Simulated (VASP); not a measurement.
Wanted: the native input for a VASP 6.6.1 run.

* Task: single point
* Functional: PBE
* Potentials or basis: VASP PAW PBE potentials, release 64 (Mg, S)
* Cutoff: 600 eV
* k mesh: 8 × 8 × 6
* Occupations: gaussian, width 0.02 eV
* Spin: no spin polarisation
* Dipole correction: no
* Further INCAR settings: ALGO = Normal; EDIFF = 1e-06; NBANDS = 16

The structure of MgS lies in POSCAR:

```
MgS
1.0
    3.8196367384      0.0000000000      0.0000000000
    0.0000000000      3.8196367384      0.0000000000
    0.0000000000      0.0000000000      5.0957108935
Mg S
2 2
Direct
    0.0000000000      0.0000000000      0.0000000000
    0.5000000000      0.5000000000      0.5000000000
    0.5000000000      0.5000000000      0.0000000000
    0.0000000000      0.0000000000      0.5000000000
```

One way to write it, as run:

INCAR

```
  PREC = Accurate
  ENCUT = 600
  EDIFF = 1E-6
  ISMEAR = 0
  SIGMA = 0.02
  LREAL = False
  LASPH = True
  NELM = 120
  ALGO = Normal
  ISIF = 2
  LWAVE = False
  LCHARG = False
  GGA = PE
  NBANDS = 16
  GGA_COMPAT = False
```

KPOINTS

```
Automatic mesh
0
Gamma
  8 8 6
```

Potentials or basis: VASP PAW PBE potentials, release 64 (Mg, S).

Launch:

```console
$ cat potpaw_PBE.64/Mg/POTCAR potpaw_PBE.64/S/POTCAR > POTCAR
$ mpirun -np 1 vasp_std > vasp.out
```

It gave:

```yaml
Pressure: -2.4 GPa
Band_gap_on_the_k_mesh: 2.43 eV
```

Wall time 53 s on 1 thread of Intel Xeon 8481C, with other jobs on the host, peak memory 0.24 GiB.
